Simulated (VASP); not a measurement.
# ZnSe4 (R-3m) in VASP: single point with PBE

Aim: the single point of ZnSe4 with PBE.

Everything below comes from runs of VASP 6.6.1. Logs are shortened: lines on timing, memory, paths and dates and some standing lists are left out, and cuts for length are marked.

### Step 1. The cell of the first run

It takes space group R-3m (No. 166, trigonal). The conventional cell has a = 3.888 Å, b = 3.888 Å, c = 24.507 Å, α = 90.00°, β = 90.00°, γ = 120.00°. Zn (site symmetry -3m) has 6 Se at 2.66 Å within 3.5 Å. Se (site symmetry 3m) has 3 Zn at 2.66 Å and 3 Se at 2.94 Å within 3.5 Å. Within 3.6 Å of Se (site symmetry 3m) lie 6 Se at 2.70 to 2.94 Å.

The cell was generated, and may not be a known phase.

### Step 2. Single point, PBE

Input file INCAR:

```
ALGO = Normal
EDIFF = 1E-6
ENCUT = 500
GGA = PE
GGA_COMPAT = F
ISIF = 2
ISMEAR = 0
LASPH = T
LCHARG = F
LREAL = F
LWAVE = F
NBANDS = 26
NELM = 120
PREC = Accurate
SIGMA = 0.1
```

Input file KPOINTS:

```
k-points
0
Gamma
  12 12 12
```

Input file POSCAR:

```
ZnSe4
1.0
    1.9442411520      1.1225081525      8.1689484310
   -1.9442411520      1.1225081525      8.1689484310
    0.0000000000     -2.2450163050      8.1689484310
Zn Se
1 4
Direct
    0.0000000000      0.0000000000      0.0000000000
    0.6082053478      0.6082053478      0.6082053478
    0.1971767608      0.1971767608      0.1971767608
    0.8028232392      0.8028232392      0.8028232392
    0.3917946522      0.3917946522      0.3917946522
```

Potentials or basis: VASP PAW PBE potentials, release 64 (Zn, Se).

Started as:

```console
cat potpaw_PBE.64/Zn/POTCAR potpaw_PBE.64/Se/POTCAR > POTCAR
mpirun -np 1 vasp_std > vasp.out
```

OUTCAR:

```text
EDIFF = 1E-6
   ENCUT = 500
   GGA = PE
   ISIF = 2
   ISMEAR = 0
   LASPH = T
   LREAL = F
   NELM = 120
   PREC = Accurate

 ion  position               nearest neighbor table
   1  0.000  0.000  0.000-   2 2.66   2 2.66   5 2.66   5 2.66   2 2.66   5 2.66
   2  0.608  0.608  0.608-   1 2.66   1 2.66   1 2.66
   3  0.197  0.197  0.197-   4 2.70   4 2.70   4 2.70
   4  0.803  0.803  0.803-   3 2.70   3 2.70   3 2.70
   5  0.392  0.392  0.392-   1 2.66   1 2.66   1 2.66

  LATTYP: Found a trigonal (rhomboedric) cell.
 ALAT       =     8.4718248729
 COS(alpha) =     0.8946641222

  Lattice vectors:

 A1 = (   1.9442411520,   1.1225081525,   8.1689484310)
 A2 = (  -1.9442411520,   1.1225081525,   8.1689484310)
 A3 = (   0.0000000000,  -2.2450163050,   8.1689484310)

Analysis of symmetry for initial positions (statically):
=====================================================================
 Subroutine PRICEL returns:
 Original cell was already a primitive cell.

 Routine SETGRP: Setting up the symmetry group for a
 trigonal (rhombohedral) supercell.

 Subroutine GETGRP returns: Found 12 space group operations
 (whereof 12 operations were pure point group operations)
 out of a pool of 12 trial point group operations.

The static configuration has the point symmetry D_3d.

Analysis of symmetry for dynamics (positions and initial velocities):
=====================================================================
 Subroutine PRICEL returns:
 Original cell was already a primitive cell.

 Routine SETGRP: Setting up the symmetry group for a
 trigonal (rhombohedral) supercell.

 Subroutine GETGRP returns: Found 12 space group operations
 (whereof 12 operations were pure point group operations)
 out of a pool of 12 trial point group operations.

The dynamic configuration has the point symmetry D_3d.

 Subroutine INISYM returns: Found 12 space group operations
 (whereof 12 operations are pure point group operations),
 and found     1 'primitive' translations

----------------------------------------------------------------------------------------

                                     Primitive cell

  volume of cell :     106.9688

  direct lattice vectors                    reciprocal lattice vectors
     1.944241152  1.122508153  8.168948431     0.257169744  0.148477021  0.040804926
    -1.944241152  1.122508153  8.168948431    -0.257169744  0.148477021  0.040804926
     0.000000000 -2.245016305  8.168948431     0.000000000 -0.296954042  0.040804926

  length of vectors
     8.471824873  8.471824873  8.471824873     0.299744466  0.299744466  0.299744466

  position of ions in fractional coordinates (direct lattice)
     0.000000000  0.000000000  0.000000000
     0.608205348  0.608205348  0.608205348
     0.197176761  0.197176761  0.197176761
     0.802823239  0.802823239  0.802823239
     0.391794652  0.391794652  0.391794652

  ion indices of the primitive-cell ions
   primitive index   ion index
                 1           1
                 2           2
                 3           3
                 4           4
                 5           5

----------------------------------------------------------------------------------------

 KPOINTS: k-points

Automatic generation of k-mesh.
 Grid dimensions read from file:
 generate k-points for:   12   12   12

 Generating k-lattice:

  Cartesian coordinates                     Fractional coordinates (reciprocal lattice)
     0.021430812  0.012373085  0.003400410     0.083333333 -0.000000000  0.000000000
    -0.021430812  0.012373085  0.003400410    -0.000000000  0.083333333  0.000000000
     0.000000000 -0.024746170  0.003400410     0.000000000  0.000000000  0.083333333

  Length of vectors
     0.024978706  0.024978706  0.024978706

  Shift w.r.t. Gamma in fractional coordinates (k-lattice)
     0.000000000  0.000000000  0.000000000

 Subroutine IBZKPT returns following result:
 ===========================================

 Found    189 irreducible k-points:

 Following reciprocal coordinates:
            Coordinates               Weight
  0.000000  0.000000  0.000000      1.000000
  0.083333  0.000000  0.000000      6.000000
  0.166667  0.000000  0.000000      6.000000
  0.250000 -0.000000  0.000000      6.000000
  0.333333  0.000000 -0.000000      6.000000
  0.416667  0.000000  0.000000      6.000000
[... 16 lines left out ...]
  0.500000  0.166667  0.000000     12.000000
 -0.416667  0.166667  0.000000     12.000000
 [... further k-points ...]
   k-points           NKPTS =    189   k-points in BZ     NKDIM =    189   number of bands    NBANDS=     26
   number of dos      NEDOS =    301   number of ions     NIONS =      5
   total plane-waves  NPLWV = 262144
   dimension x,y,z NGX =    64 NGY =   64 NGZ =   64
   dimension x,y,z NGXF=   128 NGYF=  128 NGZF=  128
   ions per type =               1   4
   NGX,Y,Z   is equivalent  to a cutoff of  12.56, 12.56, 12.56 a.u.
   NGXF,Y,Z  is equivalent  to a cutoff of  25.12, 25.12, 25.12 a.u.
 SYSTEM =  unknown system
   PREC   = accura    normal or accurate (medium, high low for compatibility)
   ISTART =      0    job   : 0-new  1-cont  2-samecut
   ICHARG =      2    charge: 1-file 2-atom 10-const
   ISPIN  =      1    spin polarized calculation?
   LNONCOLLINEAR =      F non collinear calculations
   LSORBIT =      F    spin-orbit coupling
   LASPH  =      T    aspherical Exc in radial PAW
   ENCUT  =  500.0 eV  36.75 Ry    6.06 a.u.  15.45 15.45 15.45*2*pi/ulx,y,z
   NELM   =    120;   NELMIN=  2; NELMDL= -5     # of ELM steps
   EDIFF  = 0.1E-05   stopping-criterion for ELM
   LREAL  =      F    real-space projection
   EDIFFG = 0.1E-04   stopping-criterion for IOM
   NSW    =      0    number of steps for IOM
   IBRION =     -1    ionic relax: 0-MD 1-quasi-New 2-CG
   NFREE  =      0    steps in history (QN), initial steepest desc. (CG)
   ISIF   =      2    stress and relaxation
   ISYM   =      2    0-nonsym 1-usesym 2-fastsym
   POTIM  = 0.5000    time-step for ionic-motion
   TEBEG  =    0.0;   TEEND  =   0.0 temperature during run
   PSTRESS=    0.0 pullay stress
   NELECT =      36.0000    total number of electrons
   NUPDOWN=      -1.0000    fix difference up-down
   EMIN   =  10.00;   EMAX   =-10.00  energy-range for DOS
   EFERMI =   0.00;   METHOD = LEGACY
   ISMEAR =     0;   SIGMA  =   0.10  broadening in eV -4-tet -1-fermi 0-gaus
   EFERMI_NEDOS =   21; number of points for ismear=-14 and -15
   IALGO  =     38    algorithm
   IMIX   =      4    mixing-type and parameters
     AMIX     =   0.40;   BMIX     =  1.00
     AMIX_MAG =   1.60;   BMIX_MAG =  1.00
  volume/ion in A,a.u.               =      21.39       144.37
  Fermi-wavevector in a.u.,A,eV,Ry     =   1.138737  2.151900 17.642964  1.296721
  Thomas-Fermi vector in A             =   2.275441
   LORBIT       =      0    0 simple, 1 ext, 2 COOP (PROOUT), +10 PAW based schemes
   GGA     = PE    functional components
   LHFCALC =     F    Hartree Fock is set to
   AEXX    =    0.0000 exact exchange contribution
   IVDW    =     0    specifies the selected vdW correction
   LEPSILON=     F    determine dielectric tensor
   LRPA    =     F    only Hartree local field effects (RPA)
 non-spin polarized calculation
 Gauss-broadening in eV      SIGMA  =   0.10
  energy-cutoff  :      500.00
  volume of cell :      106.97
 maximum number of plane-waves:      2736
 NGX is ok and might be reduce to    64
   NGX = 31   NGY = 31   NGZ = 31

 number of electron      35.9999995 magnetization

 Free energy of the ion-electron system (eV)
  ---------------------------------------------------
  ext. energy  EPLUGINS =         0.00000000
  ---------------------------------------------------
  free energy    TOTEN  =       -15.30356912 eV

  energy without entropy =      -15.29896565  energy(sigma->0) =      -15.30126739

 E-fermi :   4.1100     XC(G=0): -10.0791

 val. band max:        4.0933218877   @ k =   0.4167   0.1667   0.1667
 cond. band min:       4.1309246578   @ k =  -0.3333  -0.3333   0.0833
 fundamental gap:      0.0376027701
 Fermi energy:         4.1100347277

 k-point     1 :       0.0000    0.0000    0.0000
  band No.  band energies     occupation
      1     -11.8408      2.00000
      2      -9.4561      2.00000
      3      -9.1319      2.00000
      4      -6.5083      2.00000
      5      -2.8033      2.00000
      6      -2.8033      2.00000
[... 18 lines left out ...]
     25      10.1432      0.00000
     26      11.2530      0.00000

 k-point     2 :       0.0833    0.0000    0.0000
  band No.  band energies     occupation
      1     -11.7746      2.00000
      2      -9.4294      2.00000
      3      -9.0743      2.00000
      4      -6.5968      2.00000
      5      -2.7966      2.00000
      6      -2.7908      2.00000
[... 18 lines left out ...]
     25      10.1986      0.00000
     26      10.6445      0.00000

 k-point     3 :       0.1667    0.0000    0.0000
  band No.  band energies     occupation
      1     -11.5790      2.00000
      2      -9.3506      2.00000
      3      -8.9156      2.00000
      4      -6.8566      2.00000
      5      -2.7802      2.00000
      6      -2.7675      2.00000
[... 18 lines left out ...]
     25      10.3394      0.00000
     26      10.3409      0.00000

 k-point     4 :       0.2500   -0.0000    0.0000
  band No.  band energies     occupation
      1     -11.2642      2.00000
      2      -9.2356      2.00000
      3      -8.6910      2.00000
      4      -7.2614      2.00000
      5      -2.7642      2.00000
      6      -2.7600      2.00000
[... 18 lines left out ...]
     25      10.6365      0.00000
     26      10.8505      0.00000

 k-point     5 :       0.3333    0.0000   -0.0000
  band No.  band energies     occupation
      1     -10.8536      2.00000
      2      -9.1332      2.00000
      3      -8.4559      2.00000
      4      -7.7381      2.00000
      5      -2.7656      2.00000
      6      -2.7573      2.00000
[... 18 lines left out ...]
     25      11.1290      0.00000
     26      11.4483      0.00000

 k-point     6 :       0.4167    0.0000    0.0000
  band No.  band energies     occupation
      1     -10.4088      2.00000
      2      -9.1437      2.00000
      3      -8.3257      2.00000
      4      -8.0837      2.00000
      5      -2.7763      2.00000
      6      -2.7580      2.00000
[... 427 lines left out ...]
 k-point    21 :       0.3333    0.1667    0.0000
  band No.  band energies     occupation
      1     -11.0762      2.00000
      2      -9.2116      2.00000
      3      -8.5388      2.00000
      4      -7.4768      2.00000
      5      -2.7639      2.00000
      6      -2.7478      2.00000
[... 18 lines left out ...]
     25      10.3059      0.00000
     26      11.3081      0.00000

 k-point    22 :       0.4167    0.1667    0.0000
  band No.  band energies     occupation
      1     -10.6745      2.00000
      2      -9.0901      2.00000
      3      -8.3795      2.00000
      4      -7.9131      2.00000
      5      -2.7671      2.00000
      6      -2.7360      2.00000
[... 18 lines left out ...]
     25      10.7267      0.00000
     26      11.1980      0.00000

 k-point    23 :       0.5000    0.1667    0.0000
  band No.  band energies     occupation
      1     -10.2332      2.00000
      2      -9.0926      2.00000
      3      -8.2898      2.00000
      4      -8.2504      2.00000
      5      -2.7629      2.00000
      6      -2.7213      2.00000
[... 18 lines left out ...]
     25      10.8197      0.00000
     26      11.6276      0.00000

 k-point    24 :      -0.4167    0.1667    0.0000
  band No.  band energies     occupation
      1      -9.9700      2.00000
      2      -9.2103      2.00000
      3      -8.3586      2.00000
      4      -8.2548      2.00000
      5      -2.7404      2.00000
      6      -2.7310      2.00000
[... 18 lines left out ...]
     25      11.0436      0.00000
     26      11.6503      0.00000

 [... further k-points ...]

------------------------ aborting loop because EDIFF is reached ----------------------------------------

  FORCE on cell =-STRESS in cart. coord.  units (eV):
  Direction    XX          YY          ZZ          XY          YZ          ZX
  --------------------------------------------------------------------------------------
  -------------------------------------------------------------------------------------
  Total        0.0461841      0.0461841      0.0260522      0.0000000     -0.0000000      0.0000000
  in kB        0.6917448      0.6917448      0.3902094      0.0000000     -0.0000000      0.0000000
  external PRESSURE =       0.5912330 kB  Pullay stress =       0.0000000 kB

 VOLUME and BASIS-vectors are now :
 -----------------------------------------------------------------------------
  energy-cutoff  :      500.00
  volume of cell :      106.97
      direct lattice vectors                 reciprocal lattice vectors
     1.944241152  1.122508153  8.168948431     0.257169744  0.148477021  0.040804926
    -1.944241152  1.122508153  8.168948431    -0.257169744  0.148477021  0.040804926
     0.000000000 -2.245016305  8.168948431     0.000000000 -0.296954042  0.040804926

 POSITION                                       TOTAL-FORCE (eV/Angst)
 -----------------------------------------------------------------------------------
      0.00000      0.00000      0.00000        -0.000000      0.000000      0.000000
      0.00000      0.00000     14.90519         0.000000     -0.000000     -0.013308
      0.00000      0.00000      4.83218         0.000000     -0.000000      0.008468
      0.00000      0.00000     19.67466         0.000000      0.000000     -0.008468
      0.00000      0.00000      9.60165         0.000000      0.000000      0.013308
 -----------------------------------------------------------------------------------
    total drift:                                0.000000      0.000000      0.000000

  FREE ENERGIE OF THE ION-ELECTRON SYSTEM (eV)
  ---------------------------------------------------
  free  energy   TOTEN  =       -15.3035691209 eV

  energy  without entropy=      -15.2989656502  energy(sigma->0) =      -15.30126739
```

It took 31 min on 1 thread of Oxide Virtual Turin-like, shared host; peak memory 0.8 GiB.

Results:

```
Free energy            : -15.3036 eV
Pressure               : 0.1 GPa
Largest force          : 0.013 eV/Å
Band gap on the k mesh : zero (bands 18 and 19 overlap by 0.23 eV)
```

Forces on the atoms (eV/Å):
```
Zn   0.000  0.000  0.000
Se   0.000  0.000 -0.013
Se   0.000  0.000  0.008
Se   0.000  0.000 -0.008
Se   0.000  0.000  0.013
```

Levels at points of the mesh, in eV from the Fermi level:
```csv
k point,band 15,band 16,band 17,band 18,band 19,band 20,band 21,band 22
"(0.00, 0.00, 0.00)",-1.54,-1.54,-0.59,-0.59,0.33,0.33,0.96,3.34
"(0.50, 0.00, 0.00)",-2.79,-2.70,-1.84,-0.34,0.85,0.98,1.81,4.06
"(0.50, 0.50, 0.00)",-1.89,-1.79,-1.36,-1.20,0.86,1.39,1.74,3.25
"(0.50, 0.50, 0.50)",-1.48,-0.79,-0.79,-0.66,-0.03,0.55,0.55,3.95
```

Caveat: semilocal functionals underestimate gaps, and a narrow one can read as zero.

The gap in the log of VASP goes by the Fermi energy; the results here count the filled bands.